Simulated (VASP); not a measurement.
# RbAu2 in VASP: further runs, part 2 of 2

VASP 6.6.1. Earlier steps stand in the parts before.

### Step 3. Relaxation of cell and atoms, PBE

Input file INCAR:

```
PREC = Accurate
ENCUT = 600
EDIFF = 1E-6
ISMEAR = 0
SIGMA = 0.1
LREAL = False
LASPH = True
NELM = 60
ALGO = Fast
ISIF = 3
LWAVE = False
LCHARG = False
GGA = PE
IBRION = 2
NSW = 100
EDIFFG = -0.01
```

Input file KPOINTS:

```
regular mesh
0
Gamma
  12 12 10
```

Input file POSCAR:

```
RbAu2
1.0
    4.7161587834      0.0000000000      0.0000000000
   -2.3580793917      4.0843133147      0.0000000000
    0.0000000000      0.0000000000      5.0564236309
Rb Au
1 2
Direct
    0.0000000000      0.0000000000      0.5000000000
    0.3333333333      0.6666666667      0.0000000000
    0.6666666667      0.3333333333      0.0000000000
```

Potentials or basis: VASP PAW PBE potentials, release 64 (Rb_sv, Au).

The run is started by

```
$ cat potpaw_PBE.64/Rb_sv/POTCAR potpaw_PBE.64/Au/POTCAR > POTCAR
$ mpirun -np 1 vasp_std > vasp.out
```

OUTCAR:

```text
PREC = Accurate
   ENCUT = 600
   EDIFF = 1E-6
   ISMEAR = 0
   LREAL = False
   LASPH = True
   NELM = 60
   ISIF = 3
   GGA = PE
   IBRION = 2
   NSW = 100
   EDIFFG = -0.01

 ion  position               nearest neighbor table
   1  0.000  0.000  0.500-   2 3.72   3 3.72   2 3.72   3 3.72   2 3.72   2 3.72   3 3.72   3 3.72
                             3 3.72   3 3.72   2 3.72   2 3.72
   2  0.333  0.667  0.000-   3 2.72   3 2.72   3 2.72   1 3.72   1 3.72   1 3.72   1 3.72   1 3.72
                             1 3.72
   3  0.667  0.333  0.000-   2 2.72   2 2.72   2 2.72   1 3.72   1 3.72   1 3.72   1 3.72   1 3.72
                             1 3.72

  LATTYP: Found a hexagonal cell.
 ALAT       =     4.7161587834
 C/A-ratio  =     1.0721487259

  Lattice vectors:

 A1 = (   4.7161587834,   0.0000000000,   0.0000000000)
 A2 = (  -2.3580793917,   4.0843133147,   0.0000000000)
 A3 = (   0.0000000000,   0.0000000000,   5.0564236309)

Analysis of symmetry for initial positions (statically):
=====================================================================
 Subroutine PRICEL returns:
 Original cell was already a primitive cell.

 Routine SETGRP: Setting up the symmetry group for a
 hexagonal supercell.

 Subroutine GETGRP returns: Found 24 space group operations
 (whereof 24 operations were pure point group operations)
 out of a pool of 24 trial point group operations.

The static configuration has the point symmetry D_6h.

Analysis of symmetry for dynamics (positions and initial velocities):
=====================================================================
 Subroutine PRICEL returns:
 Original cell was already a primitive cell.

 Routine SETGRP: Setting up the symmetry group for a
 hexagonal supercell.

 Subroutine GETGRP returns: Found 24 space group operations
 (whereof 24 operations were pure point group operations)
 out of a pool of 24 trial point group operations.

The dynamic configuration has the point symmetry D_6h.

 Subroutine INISYM returns: Found 24 space group operations
 (whereof 24 operations are pure point group operations),
 and found     1 'primitive' translations

----------------------------------------------------------------------------------------

                                     Primitive cell

  volume of cell :      97.3982

  direct lattice vectors                    reciprocal lattice vectors
     4.716158783  0.000000000  0.000000000     0.212036966  0.122419599  0.000000000
    -2.358079392  4.084313315  0.000000000     0.000000000  0.244839199  0.000000000
     0.000000000  0.000000000  5.056423631     0.000000000  0.000000000  0.197768240

  length of vectors
     4.716158783  4.716158783  5.056423631     0.244839199  0.244839199  0.197768240

  position of ions in fractional coordinates (direct lattice)
     0.000000000  0.000000000  0.500000000
     0.333333333  0.666666667  0.000000000
     0.666666667  0.333333333  0.000000000

  ion indices of the primitive-cell ions
   primitive index   ion index
                 1           1
                 2           2
                 3           3

[... 53 lines left out ...]
   k-points           NKPTS =    114   k-points in BZ     NKDIM =    114   number of bands    NBANDS=     19
   number of dos      NEDOS =    301   number of ions     NIONS =      3
   total plane-waves  NPLWV =  64000
   dimension x,y,z NGX =    40 NGY =   40 NGZ =   40
   dimension x,y,z NGXF=    80 NGYF=   80 NGZF=   80
   ions per type =               1   2
   NGX,Y,Z   is equivalent  to a cutoff of  14.10, 14.10, 13.15 a.u.
   NGXF,Y,Z  is equivalent  to a cutoff of  28.20, 28.20, 26.30 a.u.
 SYSTEM =  unknown system
   PREC   = accura    normal or accurate (medium, high low for compatibility)
   ISTART =      0    job   : 0-new  1-cont  2-samecut
   ICHARG =      2    charge: 1-file 2-atom 10-const
   ISPIN  =      1    spin polarized calculation?
   LNONCOLLINEAR =      F non collinear calculations
   LSORBIT =      F    spin-orbit coupling
   LASPH  =      T    aspherical Exc in radial PAW
   ENCUT  =  600.0 eV  44.10 Ry    6.64 a.u.   9.42  9.42 10.10*2*pi/ulx,y,z
   NELM   =     60;   NELMIN=  2; NELMDL= -5     # of ELM steps
   EDIFF  = 0.1E-05   stopping-criterion for ELM
   LREAL  =      F    real-space projection
   EDIFFG = -.1E-01   stopping-criterion for IOM
   NSW    =    100    number of steps for IOM
   IBRION =      2    ionic relax: 0-MD 1-quasi-New 2-CG
   NFREE  =      1    steps in history (QN), initial steepest desc. (CG)
   ISIF   =      3    stress and relaxation
   ISYM   =      2    0-nonsym 1-usesym 2-fastsym
   POTIM  = 0.5000    time-step for ionic-motion
   TEBEG  =    0.0;   TEEND  =   0.0 temperature during run
   PSTRESS=    0.0 pullay stress
   NELECT =      31.0000    total number of electrons
   NUPDOWN=      -1.0000    fix difference up-down
   EMIN   =  10.00;   EMAX   =-10.00  energy-range for DOS
   EFERMI =   0.00;   METHOD = LEGACY
   ISMEAR =     0;   SIGMA  =   0.10  broadening in eV -4-tet -1-fermi 0-gaus
   EFERMI_NEDOS =   21; number of points for ismear=-14 and -15
   IALGO  =     68    algorithm
   IMIX   =      4    mixing-type and parameters
     AMIX     =   0.40;   BMIX     =  1.00
     AMIX_MAG =   1.60;   BMIX_MAG =  1.00
  volume/ion in A,a.u.               =      32.47       219.09
  Fermi-wavevector in a.u.,A,eV,Ry     =   1.117751  2.112243 16.998676  1.249367
  Thomas-Fermi vector in A             =   2.254376
   LORBIT       =      0    0 simple, 1 ext, 2 COOP (PROOUT), +10 PAW based schemes
   GGA     = PE    functional components
   LHFCALC =     F    Hartree Fock is set to
   AEXX    =    0.0000 exact exchange contribution
   IVDW    =     0    specifies the selected vdW correction
   LEPSILON=     F    determine dielectric tensor
   LRPA    =     F    only Hartree local field effects (RPA)
 conjugate gradient relaxation of ions
 non-spin polarized calculation
 RMM-DIIS sequential band-by-band and
 Gauss-broadening in eV      SIGMA  =   0.10
  energy-cutoff  :      600.00
  volume of cell :       97.40
 maximum number of plane-waves:      3284
 NGX is ok and might be reduce to    40
   NGX = 19   NGY = 19   NGZ = 21

--------------------------------------- Ionic step        1  -------------------------------------------

 number of electron      31.0000004 magnetization

 Free energy of the ion-electron system (eV)
  ---------------------------------------------------
  ext. energy  EPLUGINS =         0.00000000
  ---------------------------------------------------
  free energy    TOTEN  =        -8.07353083 eV

  energy without entropy =       -8.07058561  energy(sigma->0) =       -8.07205822

------------------------ aborting loop because EDIFF is reached ----------------------------------------

  FORCE on cell =-STRESS in cart. coord.  units (eV):
  Direction    XX          YY          ZZ          XY          YZ          ZX
  --------------------------------------------------------------------------------------
  -------------------------------------------------------------------------------------
  Total       -0.0085368     -0.0085368     -0.2140022      0.0000000      0.0000000      0.0000000
  in kB       -0.1404278     -0.1404278     -3.5202861      0.0000000      0.0000000      0.0000000
  external PRESSURE =      -1.2670472 kB  Pullay stress =       0.0000000 kB
[... 135 lines left out ...]
--------------------------------------- Ionic step        5  -------------------------------------------

 number of electron      31.0000003 magnetization

 Free energy of the ion-electron system (eV)
  ---------------------------------------------------
  ext. energy  EPLUGINS =         0.00000000
  ---------------------------------------------------
  free energy    TOTEN  =        -8.07492505 eV

  energy without entropy =       -8.07221463  energy(sigma->0) =       -8.07356984

 E-fermi :   2.7093     XC(G=0):  -8.7401

 val. band max:        2.7041279988   @ k =   0.1667  -0.0000   0.5000
 cond. band min:       2.7338737669   @ k =   0.3333   0.0833   0.5000
 fundamental gap:      0.0297457680
 Fermi energy:         2.7093399137

 k-point     1 :       0.0000    0.0000    0.0000
  band No.  band energies     occupation
      1     -24.2922      2.00000
      2      -8.3909      2.00000
      3      -8.3909      2.00000
      4      -8.3583      2.00000
      5      -3.1841      2.00000
      6      -1.1380      2.00000
[... 505 lines left out ...]
      6      -1.8050      2.00000
[... 11 lines left out ...]
     18       5.9594      0.00000
     19       7.2249      0.00000

 [... further k-points ...]

------------------------ aborting loop because EDIFF is reached ----------------------------------------

  FORCE on cell =-STRESS in cart. coord.  units (eV):
  Direction    XX          YY          ZZ          XY          YZ          ZX
  --------------------------------------------------------------------------------------
  -------------------------------------------------------------------------------------
  Total        0.0202475      0.0202475      0.0202489      0.0000000      0.0000000      0.0000000
  in kB        0.3368724      0.3368724      0.3368950      0.0000000      0.0000000      0.0000000
  external PRESSURE =       0.3368799 kB  Pullay stress =       0.0000000 kB
[... 18 lines left out ...]
  FREE ENERGIE OF THE ION-ELECTRON SYSTEM (eV)
  ---------------------------------------------------
  free  energy   TOTEN  =        -8.0749250451 eV

  energy  without entropy=       -8.0722146262  energy(sigma->0) =       -8.07356984

 reached required accuracy - stopping structural energy minimisation
```

Run time: 18 min. Hardware: 1 thread of Intel Xeon 8259CL, shared host; peak memory 0.44 GiB.

Results:

| Property | Result |
| --- | --- |
| Free energy | -8.0749 eV |
| Relaxed volume | 32.10 Å³/atom |
| Relaxed cell | a = 4.722 Å, b = 4.722 Å, c = 4.987 Å, α = 90.00°, β = 90.00°, γ = 120.00° |
| Space group after relaxing (to 0.1 Å) | P6/mmm (No. 191) |
| Energy gained by relaxing | 0.5 meV/atom |
| Ionic steps | 5 |
| Pressure after relaxing | 0.0 GPa |
| Band gap on the k mesh | zero (an odd number of electrons rules out a gap without spin polarisation) |

The path:
| step | energy change (eV) | largest force (eV/Å) | pressure (GPa) | volume (Å³) |
| --- | --- | --- | --- | --- |
| 1 | 0.0000 | 0.0000 | -0.13 | 97.40 |
| 2 | -0.0006 | 0.0000 | -0.06 | 97.04 |
| 3 | -0.0012 | 0.0000 | 0.12 | 96.16 |
| 4 | -0.0014 | 0.0000 | -0.03 | 96.36 |
| 5 | -0.0014 | 0.0000 | 0.03 | 96.30 |

Final structure:
```
Rb Au
1.0
     4.72185    0.00000    0.00000
    -2.36092    4.08924    0.00000
     0.00000    0.00000    4.98726
Rb Au
1 2
Cartesian
  0.0000 0.0000 2.4936
  0.0000 2.7262 0.0000
  2.3609 1.3631 0.0000
```

Caveat: spin-orbit coupling is left out, which moves the levels of the heavy elements.

The gap in the log of VASP goes by the Fermi energy; the results here count the filled bands.